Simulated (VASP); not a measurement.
# Bi2Te3 in VASP: single point with PBE

Aim: the single point of Bi2Te3 with PBE.

All numbers are computed with VASP 6.6.1; they aren't measurements. Logs are shortened: lines on timing, memory, paths and dates and some standing lists are left out, and cuts for length are marked.

## (1) The cell of the first run

The cell holds a slab with vacuum, 10 atoms: a = 4.469 Å, b = 4.469 Å, c = 25.466 Å, α = 90.00°, β = 90.00°, γ = 120.00°.

## (2) Single point, PBE

Input file INCAR:

```
  PREC = Accurate
  ENCUT = 520
  EDIFF = 1E-6
  ISMEAR = 0
  SIGMA = 0.1
  LREAL = False
  LASPH = True
  NELM = 100
  ALGO = Normal
  ISIF = 2
  LWAVE = False
  LCHARG = True
  GGA = PE
  LELF = True
  LVHAR = True
  NBANDS = 59
```

Input file KPOINTS:

```
Automatic mesh
0
Gamma
  9 9 1
```

Input file POSCAR:

```
Bi2Te3
1.0
    4.4688131177      0.0000000000      0.0000000000
   -2.2344065589      3.8701056847      0.0000000000
    0.0000000000      0.0000000000     25.4659178032
Bi Te
4 6
Direct
    0.6666666667      0.3333333333      0.1570726816
    0.0000000000      0.0000000000      0.4558741354
    0.3333333333      0.6666666667      0.5441258646
    0.6666666667      0.3333333333      0.8429273184
    0.0000000000      0.0000000000      0.2274245605
    0.3333333333      0.6666666667      0.3064739931
    0.6666666667      0.3333333333      0.3855218432
    0.6666666667      0.3333333333      0.6144777435
    0.0000000000      0.0000000000      0.6935271761
    0.3333333333      0.6666666667      0.7725750262
```

Potentials or basis: VASP PAW PBE potentials, release 64 (Bi_d, Te).

Started as:

```console
cat potpaw_PBE.64/Bi_d/POTCAR potpaw_PBE.64/Te/POTCAR > POTCAR
mpirun -np 1 vasp_std > vasp.out
```

OUTCAR:

```text
PREC = Accurate
   ENCUT = 520
   EDIFF = 1E-6
   ISMEAR = 0
   LREAL = False
   LASPH = True
   NELM = 100
   ISIF = 2
   GGA = PE

 ion  position               nearest neighbor table
   1  0.667  0.333  0.157-   5 3.14   5 3.14   5 3.14
   2  0.000  0.000  0.456-   7 3.14   7 3.14   7 3.14   3 3.42   3 3.42   3 3.42
   3  0.333  0.667  0.544-   8 3.14   8 3.14   8 3.14   2 3.42   2 3.42   2 3.42
   4  0.667  0.333  0.843-  10 3.14  10 3.14  10 3.14
   5  0.000  0.000  0.227-   1 3.14   1 3.14   1 3.14   6 3.27   6 3.27   6 3.27
   6  0.333  0.667  0.306-   7 3.27   7 3.27   7 3.27   5 3.27   5 3.27   5 3.27
   7  0.667  0.333  0.386-   2 3.14   2 3.14   2 3.14   6 3.27   6 3.27   6 3.27
   8  0.667  0.333  0.614-   3 3.14   3 3.14   3 3.14   9 3.27   9 3.27   9 3.27
   9  0.000  0.000  0.694-  10 3.27  10 3.27  10 3.27   8 3.27   8 3.27   8 3.27
  10  0.333  0.667  0.773-   4 3.14   4 3.14   4 3.14   9 3.27   9 3.27   9 3.27

  LATTYP: Found a hexagonal cell.
 ALAT       =     4.4688131177
 C/A-ratio  =     5.6985864328

  Lattice vectors:

 A1 = (   4.4688131177,   0.0000000000,   0.0000000000)
 A2 = (  -2.2344065589,   3.8701056847,   0.0000000000)
 A3 = (   0.0000000000,   0.0000000000,  25.4659178032)

Analysis of symmetry for initial positions (statically):
=====================================================================
 Subroutine PRICEL returns:
 Original cell was already a primitive cell.

 Routine SETGRP: Setting up the symmetry group for a
 hexagonal supercell.

 Subroutine GETGRP returns: Found 12 space group operations
 (whereof  6 operations were pure point group operations)
 out of a pool of 24 trial point group operations.

The static configuration has the point symmetry C_3v.
 The point group associated with its full space group is D_3d.

Analysis of symmetry for dynamics (positions and initial velocities):
=====================================================================
 Subroutine PRICEL returns:
 Original cell was already a primitive cell.

 Routine SETGRP: Setting up the symmetry group for a
 hexagonal supercell.

 Subroutine GETGRP returns: Found 12 space group operations
 (whereof  6 operations were pure point group operations)
 out of a pool of 24 trial point group operations.

The dynamic configuration has the point symmetry C_3v.
 The point group associated with its full space group is D_3d.

 Subroutine INISYM returns: Found 12 space group operations
[... 108 lines left out ...]
   POTIM  = 0.5000    time-step for ionic-motion
   TEBEG  =    0.0;   TEEND  =   0.0 temperature during run
   PSTRESS=    0.0 pullay stress
   NELECT =      96.0000    total number of electrons
   NUPDOWN=      -1.0000    fix difference up-down
   EMIN   =  10.00;   EMAX   =-10.00  energy-range for DOS
   EFERMI =   0.00;   METHOD = LEGACY
   ISMEAR =     0;   SIGMA  =   0.10  broadening in eV -4-tet -1-fermi 0-gaus
   EFERMI_NEDOS =   21; number of points for ismear=-14 and -15
   IALGO  =     38    algorithm
   IMIX   =      4    mixing-type and parameters
     AMIX     =   0.40;   BMIX     =  1.00
     AMIX_MAG =   1.60;   BMIX_MAG =  1.00
  volume/ion in A,a.u.               =      44.04       297.22
  Fermi-wavevector in a.u.,A,eV,Ry     =   0.985236  1.861827 13.207050  0.970691
  Thomas-Fermi vector in A             =   2.116529
   LORBIT       =      0    0 simple, 1 ext, 2 COOP (PROOUT), +10 PAW based schemes
   GGA     = PE    functional components
   LHFCALC =     F    Hartree Fock is set to
   AEXX    =    0.0000 exact exchange contribution
   IVDW    =     0    specifies the selected vdW correction
   LEPSILON=     F    determine dielectric tensor
   LRPA    =     F    only Hartree local field effects (RPA)
 non-spin polarized calculation
 Gauss-broadening in eV      SIGMA  =   0.10
  energy-cutoff  :      520.00
  volume of cell :      440.43
 maximum number of plane-waves:     11915
 NGX is ok and might be reduce to    36

 number of electron      96.0000017 magnetization

 Free energy of the ion-electron system (eV)
  ---------------------------------------------------
  ext. energy  EPLUGINS =         0.00000000
  ---------------------------------------------------
  free energy    TOTEN  =       -33.63209072 eV

  energy without entropy =      -33.61573652  energy(sigma->0) =      -33.62391362

 E-fermi :   3.8290     XC(G=0):  -7.7557

 val. band max:        3.8268101057   @ k =   0.1111  -0.0000   0.0000
 cond. band min:       4.0659040442   @ k =   0.1111   0.1111   0.0000
 fundamental gap:      0.2390939386
 Fermi energy:         3.8290447435

 k-point     1 :       0.0000    0.0000    0.0000
  band No.  band energies     occupation
      1     -18.9930      2.00000
      2     -18.9930      2.00000
      3     -18.9927      2.00000
      4     -18.9927      2.00000
      5     -18.9896      2.00000
      6     -18.9896      2.00000
[... 733 lines left out ...]
     58       7.6663      0.00000
     59       7.6680      0.00000

------------------------ aborting loop because EDIFF is reached ----------------------------------------

  FORCE on cell =-STRESS in cart. coord.  units (eV):
  Direction    XX          YY          ZZ          XY          YZ          ZX
  --------------------------------------------------------------------------------------
  -------------------------------------------------------------------------------------
  Total       -2.9570674     -2.9570674     -1.5959649      0.0000000      0.0000000      0.0000000
  in kB      -10.7571558    -10.7571558     -5.8057665      0.0000000      0.0000000      0.0000000
  external PRESSURE =      -9.1066927 kB  Pullay stress =       0.0000000 kB

 VOLUME and BASIS-vectors are now :
 -----------------------------------------------------------------------------
  energy-cutoff  :      520.00
  volume of cell :      440.43
      direct lattice vectors                 reciprocal lattice vectors
     4.468813118  0.000000000  0.000000000     0.223773063  0.129195438  0.000000000
    -2.234406559  3.870105685  0.000000000     0.000000000  0.258390876  0.000000000
     0.000000000  0.000000000 25.465917803     0.000000000  0.000000000  0.039268170

 POSITION                                       TOTAL-FORCE (eV/Angst)
 -----------------------------------------------------------------------------------
      2.23441      1.29004      4.00000        -0.000000     -0.000000      0.331894
      0.00000      0.00000     11.60925        -0.000000      0.000000     -0.161528
     -0.00000      2.58007     13.85666         0.000000      0.000000      0.161528
      2.23441      1.29004     21.46592         0.000000      0.000000     -0.331894
      0.00000      0.00000      5.79158        -0.000000      0.000000     -0.321533
     -0.00000      2.58007      7.80464        -0.000000      0.000000     -0.041491
      2.23441      1.29004      9.81767        -0.000000     -0.000000      0.145867
      2.23441      1.29004     15.64824         0.000000      0.000000     -0.145867
      0.00000      0.00000     17.66131         0.000000     -0.000000      0.041491
     -0.00000      2.58007     19.67433         0.000000     -0.000000      0.321533
 -----------------------------------------------------------------------------------
    total drift:                               -0.000000      0.000000     -0.000897

  FREE ENERGIE OF THE ION-ELECTRON SYSTEM (eV)
  ---------------------------------------------------
  free  energy   TOTEN  =       -33.6320907177 eV

  energy  without entropy=      -33.6157365226  energy(sigma->0) =      -33.62391362
```

OSZICAR:

```text
N       E                     dE             d eps       ncg     rms          rms(c)
DAV:   1     0.904418547068E+03    0.90442E+03   -0.42575E+04  1512   0.149E+03
DAV:   2     0.645154798560E+02   -0.83990E+03   -0.81666E+03  1603   0.370E+02
[... 16 lines left out ...]
DAV:  19    -0.336323526823E+02    0.25316E-03   -0.29681E-04  1765   0.719E-02    0.364E-01
DAV:  20    -0.336323623217E+02   -0.96394E-05   -0.12878E-05  1666   0.148E-02    0.358E-01
DAV:  21    -0.336322336311E+02    0.12869E-03   -0.52114E-05  1589   0.361E-02    0.249E-01
DAV:  22    -0.336320880551E+02    0.14558E-03   -0.67620E-04  1621   0.123E-01    0.131E-01
DAV:  23    -0.336320907711E+02   -0.27160E-05   -0.62864E-05  1674   0.268E-02    0.162E-01
DAV:  24    -0.336320907177E+02    0.53416E-07   -0.31646E-06  1381   0.730E-03
   1 F= -.33632091E+02 E0= -.33623914E+02  d E =-.163542E-01
```

Run time: 16 min. Hardware: 1 thread of Intel Xeon 8259CL, shared host; peak memory 0.68 GiB.

What came out:

- Free energy: -33.6321 eV
- Largest force: 0.332 eV/Å
- Band gap on the k mesh: zero (bands 48 and 49 overlap by 0.15 eV)

Forces in eV/Å, atoms in the order of the input:
```
Bi   0.000  0.000  0.332
Bi   0.000  0.000 -0.162
Bi   0.000  0.000  0.162
Bi   0.000  0.000 -0.332
Te   0.000  0.000 -0.322
Te   0.000  0.000 -0.041
Te   0.000  0.000  0.146
Te   0.000  0.000 -0.146
Te   0.000  0.000  0.041
Te   0.000  0.000  0.322
```

Levels at points of the mesh, in eV from the Fermi level:
| k point | band 44 | band 45 | band 46 | band 47 | band 48 | band 49 | band 50 | band 51 | band 52 | band 53 |
| --- | --- | --- | --- | --- | --- | --- | --- | --- | --- | --- |
| (0.00, 0.00, 0.00) | -0.58 | -0.58 | -0.42 | -0.39 | -0.39 | -0.20 | 0.56 | 0.56 | 0.62 | 0.94 |

Caveat: there is no dipole correction, which matters where the two faces differ; spin-orbit coupling is left out, which moves the levels of the heavy elements.

The gap in the log of VASP goes by the Fermi energy; the results here count the filled bands.